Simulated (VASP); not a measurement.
# MgSe (Fm-3m) in VASP: notebook

MgSe is run at these levels: PBEsol; tasks: equation of state.

Everything below comes from runs of VASP 6.6.1. Logs are shortened: lines on timing, memory, paths and dates and some standing lists are left out, and cuts for length are marked.

## 1. The cell of the first run

The structure is cubic, space group Fm-3m (No. 225). Conventional cell: a = 5.451 Å, b = 5.451 Å, c = 5.451 Å, α = 90.00°, β = 90.00°, γ = 90.00°. Se (site symmetry m-3m) has 6 Mg at 2.73 Å within 3.6 Å. Mg (site symmetry m-3m) has 6 Se at 2.73 Å within 3.6 Å.

## 2. Equation of state, PBEsol

POSCAR.step1

```
MgSe
1.0
    0.0000000000      2.6507908459      2.6507908459
    2.6507908459      0.0000000000      2.6507908459
    2.6507908459      2.6507908459      0.0000000000
Se Mg
1 1
Direct
    0.5000000000      0.5000000000      0.5000000000
    0.0000000000      0.0000000000      0.0000000000
```

POSCAR.step2

```
MgSe
1.0
    0.0000000000      2.6886644034      2.6886644034
    2.6886644034      0.0000000000      2.6886644034
    2.6886644034      2.6886644034      0.0000000000
Se Mg
1 1
Direct
    0.5000000000      0.5000000000      0.5000000000
    0.0000000000      0.0000000000      0.0000000000
```

POSCAR.step3

```
MgSe
1.0
    0.0000000000      2.7255000000      2.7255000000
    2.7255000000      0.0000000000      2.7255000000
    2.7255000000      2.7255000000      0.0000000000
Se Mg
1 1
Direct
    0.5000000000      0.5000000000      0.5000000000
    0.0000000000      0.0000000000      0.0000000000
```

POSCAR.step4

```
MgSe
1.0
    0.0000000000      2.7613659551      2.7613659551
    2.7613659551      0.0000000000      2.7613659551
    2.7613659551      2.7613659551      0.0000000000
Se Mg
1 1
Direct
    0.5000000000      0.5000000000      0.5000000000
    0.0000000000      0.0000000000      0.0000000000
```

POSCAR.step5

```
MgSe
1.0
    0.0000000000      2.7963236656      2.7963236656
    2.7963236656      0.0000000000      2.7963236656
    2.7963236656      2.7963236656      0.0000000000
Se Mg
1 1
Direct
    0.5000000000      0.5000000000      0.5000000000
    0.0000000000      0.0000000000      0.0000000000
```

INCAR

```
GGA = PS
ISMEAR = 0
SIGMA = 0.03
LWAVE = F
LCHARG = F
ISIF = 2
NSW = 0
PREC = Accurate
LASPH = T
LREAL = F
ALGO = Normal
EDIFF = 1E-6
NELM = 120
GGA_COMPAT = F
ENCUT = 270
EFERMI = MIDGAP
```

KPOINTS

```
Automatic mesh
0
Gamma
  7 7 7
  0 0 0
```

Potentials or basis: VASP PAW PBE potentials, release 64 (Se, Mg).

Run with:

```bash
$ cat potpaw_PBE.64/Se/POTCAR potpaw_PBE.64/Mg/POTCAR > POTCAR
$ cp POSCAR.step1 POSCAR
$ mpirun -np 1 vasp_std > vasp.out
$ cp POSCAR.step2 POSCAR
$ mpirun -np 1 vasp_std > vasp.out
$ cp POSCAR.step3 POSCAR
$ mpirun -np 1 vasp_std > vasp.out
$ cp POSCAR.step4 POSCAR
$ mpirun -np 1 vasp_std > vasp.out
$ cp POSCAR.step5 POSCAR
$ mpirun -np 1 vasp_std > vasp.out
```

OUTCAR:

```text
GGA = PS
   ISMEAR = 0
   ISIF = 2
   NSW = 0
   PREC = Accurate
   LASPH = T
   LREAL = F
   EDIFF = 1E-6
   NELM = 120
   ENCUT = 270
   EFERMI = MIDGAP

 Found     20 irreducible k-points:

 Following reciprocal coordinates:
            Coordinates               Weight
  0.000000  0.000000  0.000000      1.000000
  0.142857  0.000000  0.000000      8.000000
  0.285714  0.000000  0.000000      8.000000
  0.428571  0.000000  0.000000      8.000000
  0.142857  0.142857  0.000000      6.000000
  0.285714  0.142857  0.000000     24.000000
   k-points           NKPTS =     20   k-points in BZ     NKDIM =     20   number of bands    NBANDS=      8
   number of dos      NEDOS =    301   number of ions     NIONS =      2
   total plane-waves  NPLWV =  13824
   dimension x,y,z NGX =    24 NGY =   24 NGZ =   24
   dimension x,y,z NGXF=    48 NGYF=   48 NGZF=   48
   ions per type =               1   1
   NGX,Y,Z   is equivalent  to a cutoff of  10.09, 10.09, 10.09 a.u.
   NGXF,Y,Z  is equivalent  to a cutoff of  20.18, 20.18, 20.18 a.u.
 SYSTEM =  unknown system
   PREC   = accura    normal or accurate (medium, high low for compatibility)
   ISTART =      0    job   : 0-new  1-cont  2-samecut
   ICHARG =      2    charge: 1-file 2-atom 10-const
   ISPIN  =      1    spin polarized calculation?
   LNONCOLLINEAR =      F non collinear calculations
   LSORBIT =      F    spin-orbit coupling
   LASPH  =      T    aspherical Exc in radial PAW
   ENCUT  =  270.0 eV  19.84 Ry    4.45 a.u.   5.30  5.30  5.30*2*pi/ulx,y,z
   NELM   =    120;   NELMIN=  2; NELMDL=  0     # of ELM steps
   EDIFF  = 0.1E-05   stopping-criterion for ELM
   LREAL  =      F    real-space projection
   EDIFFG = 0.1E-04   stopping-criterion for IOM
   NSW    =      0    number of steps for IOM
   IBRION =     -1    ionic relax: 0-MD 1-quasi-New 2-CG
   NFREE  =      0    steps in history (QN), initial steepest desc. (CG)
   ISIF   =      2    stress and relaxation
   ISYM   =      2    0-nonsym 1-usesym 2-fastsym
   POTIM  = 0.5000    time-step for ionic-motion
   TEBEG  =    0.0;   TEEND  =   0.0 temperature during run

   SCALEE = 1.0000    scale energy and forces
   PSTRESS=    0.0 pullay stress
   NELECT =       8.0000    total number of electrons
   NUPDOWN=      -1.0000    fix difference up-down
   EMIN   =  10.00;   EMAX   =-10.00  energy-range for DOS
   EFERMI =   0.00;   METHOD = MIDGAP
   ISMEAR =     0;   SIGMA  =   0.03  broadening in eV -4-tet -1-fermi 0-gaus
   EFERMI_NEDOS =   21; number of points for ismear=-14 and -15
   IALGO  =     38    algorithm
   IMIX   =      4    mixing-type and parameters
     AMIX     =   0.40;   BMIX     =  1.00
     AMIX_MAG =   1.60;   BMIX_MAG =  1.00
  volume/ion in A,a.u.               =      21.87       147.56
  Fermi-wavevector in a.u.,A,eV,Ry     =   0.929339  1.756196 11.750951  0.863671
  Thomas-Fermi vector in A             =   2.055611
   LORBIT       =      0    0 simple, 1 ext, 2 COOP (PROOUT), +10 PAW based schemes
   GGA     = PS    functional components
   LHFCALC =     F    Hartree Fock is set to
   AEXX    =    0.0000 exact exchange contribution
   IVDW    =     0    specifies the selected vdW correction
   LEPSILON=     F    determine dielectric tensor
   LRPA    =     F    only Hartree local field effects (RPA)

   CSHIFT  =0.1000    complex shift for real part using Kramers Kronig

   OMEGAMAX=  -1.0    maximum frequency
 non-spin polarized calculation
 Gauss-broadening in eV      SIGMA  =   0.03
  energy-cutoff  :      270.00
  volume of cell :       43.73
 maximum number of plane-waves:       459
 NGX is ok and might be reduce to    24
   NGX = 11   NGY = 11   NGZ = 11

 number of electron       7.9999999 magnetization

 Free energy of the ion-electron system (eV)
  ---------------------------------------------------
  ext. energy  EPLUGINS =         0.00000000
  ---------------------------------------------------
  free energy    TOTEN  =        -8.05428758 eV

  energy without entropy =       -8.05428758  energy(sigma->0) =       -8.05428758

 E-fermi :   3.4439     XC(G=0):  -9.3116

 val. band max:        2.5223274875   @ k =   0.0000   0.0000   0.0000
 cond. band min:       4.3654534347   @ k =   0.4286   0.4286   0.0000
 fundamental gap:      1.8431259472
 Fermi energy:         3.4438904611

 k-point     1 :       0.0000    0.0000    0.0000
  band No.  band energies     occupation
      1     -10.0442      2.00000
      2       2.5223      2.00000
      3       2.5223      2.00000
      4       2.5223      2.00000
      5       4.5395      0.00000
      6       9.8749      0.00000
      7       9.8749      0.00000
      8       9.8749      0.00000

 k-point     2 :       0.1429    0.0000    0.0000
  band No.  band energies     occupation
      1      -9.8941      2.00000
      2       1.0856      2.00000
      3       2.4117      2.00000
      4       2.4117      2.00000
      5       5.7143      0.00000
      6       9.4601      0.00000
      7      10.0450      0.00000
      8      10.0450      0.00000

 k-point     3 :       0.2857    0.0000    0.0000
  band No.  band energies     occupation
      1      -9.5140      2.00000
      2      -0.7460      2.00000
      3       2.1918      2.00000
      4       2.1918      2.00000
      5       6.2976      0.00000
      6       9.1802      0.00000
      7       9.1802      0.00000
      8      10.1145      0.00000

 k-point     4 :       0.4286    0.0000    0.0000
  band No.  band energies     occupation
      1      -9.1494      2.00000
      2      -1.9044      2.00000
      3       2.0377      2.00000
      4       2.0377      2.00000
      5       6.1632      0.00000
      6       8.5481      0.00000
      7       8.5481      0.00000
      8      10.5429      0.00000

 k-point     5 :       0.1429    0.1429    0.0000
  band No.  band energies     occupation
      1      -9.8450      2.00000
      2       1.1179      2.00000
      3       2.1250      2.00000
      4       2.1250      2.00000
      5       6.1792      0.00000
      6       8.7318      0.00000
      7       9.5353      0.00000
      8      10.6210      0.00000

 k-point     6 :       0.2857    0.1429    0.0000
  band No.  band energies     occupation
      1      -9.5425      2.00000
      2      -0.2343      2.00000
      3       1.8238      2.00000
      4       1.8318      2.00000
      5       6.8160      0.00000
      6       8.4526      0.00000
      7       8.7843      0.00000
      8      10.4540      0.00000

 [... further k-points ...]

------------------------ aborting loop because EDIFF is reached ----------------------------------------

  FORCE on cell =-STRESS in cart. coord.  units (eV):
  Direction    XX          YY          ZZ          XY          YZ          ZX
  --------------------------------------------------------------------------------------
  -------------------------------------------------------------------------------------
  Total       -1.1966136     -1.1966136     -1.1966136      0.0000000      0.0000000     -0.0000000
  in kB      -43.8401677    -43.8401677    -43.8401677      0.0000000      0.0000000     -0.0000000
  external PRESSURE =     -43.8401677 kB  Pullay stress =       0.0000000 kB

 VOLUME and BASIS-vectors are now :
 -----------------------------------------------------------------------------
  energy-cutoff  :      270.00
  volume of cell :       43.73
      direct lattice vectors                 reciprocal lattice vectors
     0.000000000  2.796323666  2.796323666    -0.178806197  0.178806197  0.178806197
     2.796323666  0.000000000  2.796323666     0.178806197 -0.178806197  0.178806197
     2.796323666  2.796323666  0.000000000     0.178806197  0.178806197 -0.178806197

 POSITION                                       TOTAL-FORCE (eV/Angst)
 -----------------------------------------------------------------------------------
      2.79632      2.79632      2.79632        -0.000000     -0.000000     -0.000000
      0.00000      0.00000      0.00000         0.000000      0.000000      0.000000
 -----------------------------------------------------------------------------------
    total drift:                               -0.000000     -0.000000      0.000000

  FREE ENERGIE OF THE ION-ELECTRON SYSTEM (eV)
  ---------------------------------------------------
  free  energy   TOTEN  =        -8.0542875784 eV

  energy  without entropy=       -8.0542875784  energy(sigma->0) =       -8.05428758
```

Run time: 12 s. Hardware: 1 thread of Intel Xeon 6975P-C (Granite Rapids), shared host; peak memory 0.13 GiB.

What came out:

```
Equilibrium volume                      : 20.23 Å³/atom
Bulk modulus                            : 65 GPa
Pressure derivative of the bulk modulus : 4.2 (rough: it moves with the points fitted)
```

Energy against volume, from the lowest point:
| volume (Å³/atom) | energy (meV/atom) |
| --- | --- |
| 18.626 | 29.76 |
| 19.436 | 6.73 |
| 20.246 | 0.00 |
| 21.056 | 6.45 |
| 21.866 | 23.65 |

Caveat: the PAW data sets were made with another functional, which shifts forces and pressure a little.

## 3. Equation of state, PBEsol

POSCAR.step1

```
MgSe
1.0
    0.0000000000      2.6411515213      2.6411515213
    2.6411515213      0.0000000000      2.6411515213
    2.6411515213      2.6411515213      0.0000000000
Se Mg
1 1
Direct
    0.5000000000      0.5000000000      0.5000000000
    0.0000000000      0.0000000000      0.0000000000
```

POSCAR.step2

```
MgSe
1.0
    0.0000000000      2.6698619393      2.6698619393
    2.6698619393      0.0000000000      2.6698619393
    2.6698619393      2.6698619393      0.0000000000
Se Mg
1 1
Direct
    0.5000000000      0.5000000000      0.5000000000
    0.0000000000      0.0000000000      0.0000000000
```

POSCAR.step3

```
MgSe
1.0
    0.0000000000      2.6979678146      2.6979678146
    2.6979678146      0.0000000000      2.6979678146
    2.6979678146      2.6979678146      0.0000000000
Se Mg
1 1
Direct
    0.5000000000      0.5000000000      0.5000000000
    0.0000000000      0.0000000000      0.0000000000
```

POSCAR.step4

```
MgSe
1.0
    0.0000000000      2.7255000000      2.7255000000
    2.7255000000      0.0000000000      2.7255000000
    2.7255000000      2.7255000000      0.0000000000
Se Mg
1 1
Direct
    0.5000000000      0.5000000000      0.5000000000
    0.0000000000      0.0000000000      0.0000000000
```

POSCAR.step5

```
MgSe
1.0
    0.0000000000      2.7524869036      2.7524869036
    2.7524869036      0.0000000000      2.7524869036
    2.7524869036      2.7524869036      0.0000000000
Se Mg
1 1
Direct
    0.5000000000      0.5000000000      0.5000000000
    0.0000000000      0.0000000000      0.0000000000
```

POSCAR.step6

```
MgSe
1.0
    0.0000000000      2.7789547475      2.7789547475
    2.7789547475      0.0000000000      2.7789547475
    2.7789547475      2.7789547475      0.0000000000
Se Mg
1 1
Direct
    0.5000000000      0.5000000000      0.5000000000
    0.0000000000      0.0000000000      0.0000000000
```

POSCAR.step7

```
MgSe
1.0
    0.0000000000      2.8049277926      2.8049277926
    2.8049277926      0.0000000000      2.8049277926
    2.8049277926      2.8049277926      0.0000000000
Se Mg
1 1
Direct
    0.5000000000      0.5000000000      0.5000000000
    0.0000000000      0.0000000000      0.0000000000
```

Changes to INCAR since step 2:

```diff
@@ -11,6 +11,6 @@
 ALGO = Normal
-EDIFF = 1E-6
+EDIFF = 1E-7
 NELM = 120
 GGA_COMPAT = F
-ENCUT = 270
+ENCUT = 600
 EFERMI = MIDGAP
```

KPOINTS

```
Automatic mesh
0
Gamma
  11 11 11
  0 0 0
```

Potentials or basis: VASP PAW PBE potentials, release 64 (Se, Mg).

Run with:

```bash
$ cat potpaw_PBE.64/Se/POTCAR potpaw_PBE.64/Mg/POTCAR > POTCAR
$ cp POSCAR.step1 POSCAR
$ mpirun -np 1 vasp_std > vasp.out
$ cp POSCAR.step2 POSCAR
$ mpirun -np 1 vasp_std > vasp.out
$ cp POSCAR.step3 POSCAR
$ mpirun -np 1 vasp_std > vasp.out
$ cp POSCAR.step4 POSCAR
$ mpirun -np 1 vasp_std > vasp.out
$ cp POSCAR.step5 POSCAR
$ mpirun -np 1 vasp_std > vasp.out
$ cp POSCAR.step6 POSCAR
$ mpirun -np 1 vasp_std > vasp.out
$ cp POSCAR.step7 POSCAR
$ mpirun -np 1 vasp_std > vasp.out
```

OUTCAR:

```text
GGA = PS
   ISMEAR = 0
   ISIF = 2
   NSW = 0
   PREC = Accurate
   LASPH = T
   LREAL = F
   EDIFF = 1E-7
   NELM = 120
   ENCUT = 600
   EFERMI = MIDGAP

 ion  position               nearest neighbor table
   1  0.500  0.500  0.500-   2 2.80   2 2.80   2 2.80   2 2.80   2 2.80   2 2.80
   2  0.000  0.000  0.000-   1 2.80   1 2.80   1 2.80   1 2.80   1 2.80   1 2.80

  LATTYP: Found a face centered cubic cell.
 ALAT       =     5.6098555852

  Lattice vectors:

 A1 = (   0.0000000000,   2.8049277926,   2.8049277926)
 A2 = (   2.8049277926,   0.0000000000,   2.8049277926)
 A3 = (   2.8049277926,   2.8049277926,   0.0000000000)

Analysis of symmetry for initial positions (statically):
=====================================================================
 Subroutine PRICEL returns:
 Original cell was already a primitive cell.

 Routine SETGRP: Setting up the symmetry group for a
 face centered cubic supercell.

 Subroutine GETGRP returns: Found 48 space group operations
 (whereof 48 operations were pure point group operations)
 out of a pool of 48 trial point group operations.

The static configuration has the point symmetry O_h .

Analysis of symmetry for dynamics (positions and initial velocities):
=====================================================================
 Subroutine PRICEL returns:
 Original cell was already a primitive cell.

 Routine SETGRP: Setting up the symmetry group for a
 face centered cubic supercell.

 Subroutine GETGRP returns: Found 48 space group operations
 (whereof 48 operations were pure point group operations)
 out of a pool of 48 trial point group operations.

The dynamic configuration has the point symmetry O_h .

 Subroutine INISYM returns: Found 48 space group operations
 (whereof 48 operations are pure point group operations),
 and found     1 'primitive' translations

----------------------------------------------------------------------------------------

                                     Primitive cell

  volume of cell :      44.1362

[... 117 lines left out ...]
   AEXX    =    0.0000 exact exchange contribution
   IVDW    =     0    specifies the selected vdW correction
   LEPSILON=     F    determine dielectric tensor
   LRPA    =     F    only Hartree local field effects (RPA)

   CSHIFT  =0.1000    complex shift for real part using Kramers Kronig

   OMEGAMAX=  -1.0    maximum frequency
 non-spin polarized calculation
 Gauss-broadening in eV      SIGMA  =   0.03
  energy-cutoff  :      600.00
  volume of cell :       44.14
 maximum number of plane-waves:      1485
   NGX = 15   NGY = 15   NGZ = 15

 number of electron       8.0000000 magnetization

 Free energy of the ion-electron system (eV)
  ---------------------------------------------------
  ext. energy  EPLUGINS =         0.00000000
  ---------------------------------------------------
  free energy    TOTEN  =        -8.04710381 eV

  energy without entropy =       -8.04710381  energy(sigma->0) =       -8.04710381

 E-fermi :   3.3024     XC(G=0):  -9.2762

 val. band max:        2.4488028841   @ k =   0.0000   0.0000   0.0000
 cond. band min:       4.1559136678   @ k =   0.4545   0.4545   0.0000
 fundamental gap:      1.7071107837
 Fermi energy:         3.3023582760

 k-point     1 :       0.0000    0.0000    0.0000
  band No.  band energies     occupation
      1     -10.0731      2.00000
      2       2.4488      2.00000
      3       2.4488      2.00000
      4       2.4488      2.00000
      5       4.4121      0.00000
      6       9.8002      0.00000
      7       9.8002      0.00000
      8       9.8002      0.00000
[... 243 lines left out ...]
 k-point    24 :      -0.1818    0.1818    0.0000
  band No.  band energies     occupation
      1      -9.5113      2.00000
      2      -0.5229      2.00000
      3       1.1274      2.00000
      4       2.2396      2.00000
      5       7.2541      0.00000
      6       8.5465      0.00000
      7       9.1299      0.00000
      8       9.2257      0.00000

 [... further k-points ...]

------------------------ aborting loop because EDIFF is reached ----------------------------------------

  FORCE on cell =-STRESS in cart. coord.  units (eV):
  Direction    XX          YY          ZZ          XY          YZ          ZX
  --------------------------------------------------------------------------------------
  -------------------------------------------------------------------------------------
  Total       -1.3182993     -1.3182993     -1.3182993      0.0000000      0.0000000      0.0000000
  in kB      -47.8552441    -47.8552441    -47.8552441      0.0000000      0.0000000      0.0000000
  external PRESSURE =     -47.8552441 kB  Pullay stress =       0.0000000 kB

 VOLUME and BASIS-vectors are now :
 -----------------------------------------------------------------------------
  energy-cutoff  :      600.00
  volume of cell :       44.14
      direct lattice vectors                 reciprocal lattice vectors
     0.000000000  2.804927793  2.804927793    -0.178257708  0.178257708  0.178257708
     2.804927793  0.000000000  2.804927793     0.178257708 -0.178257708  0.178257708
     2.804927793  2.804927793  0.000000000     0.178257708  0.178257708 -0.178257708

 POSITION                                       TOTAL-FORCE (eV/Angst)
 -----------------------------------------------------------------------------------
      2.80493      2.80493      2.80493        -0.000000      0.000000     -0.000000
      0.00000      0.00000      0.00000         0.000000     -0.000000      0.000000
 -----------------------------------------------------------------------------------
    total drift:                               -0.000000     -0.000000      0.000000

  FREE ENERGIE OF THE ION-ELECTRON SYSTEM (eV)
  ---------------------------------------------------
  free  energy   TOTEN  =        -8.0471038102 eV

  energy  without entropy=       -8.0471038102  energy(sigma->0) =       -8.04710381
```

OUTCAR.step1:

```text
GGA = PS
   ISMEAR = 0
   ISIF = 2
   NSW = 0
   PREC = Accurate
   LASPH = T
[... 494 lines left out ...]
      2.64115      2.64115      2.64115         0.000000      0.000000      0.000000
      0.00000      0.00000      0.00000        -0.000000     -0.000000     -0.000000
 -----------------------------------------------------------------------------------
    total drift:                               -0.000000     -0.000000      0.000000

  FREE ENERGIE OF THE ION-ELECTRON SYSTEM (eV)
  ---------------------------------------------------
  free  energy   TOTEN  =        -8.0307966253 eV

  energy  without entropy=       -8.0307966253  energy(sigma->0) =       -8.03079663
```

Wall time 60 s (1 thread of Intel Xeon 6975P-C (Granite Rapids), shared host); peak memory 0.19 GiB.

What came out:

| Quantity | Value |
| --- | --- |
| Equilibrium volume | 20.22 Å³/atom |
| Bulk modulus | 65 GPa |
| Pressure derivative of the bulk modulus | 4.1 |

Energy against volume, from the lowest point:
| volume (Å³/atom) | energy (meV/atom) |
| --- | --- |
| 18.424 | 37.96 |
| 19.031 | 15.69 |
| 19.639 | 3.52 |
| 20.246 | 0.00 |
| 20.853 | 3.89 |
| 21.461 | 14.13 |
| 22.068 | 29.81 |

Caveat: the PAW data sets were made with another functional, which shifts forces and pressure a little.
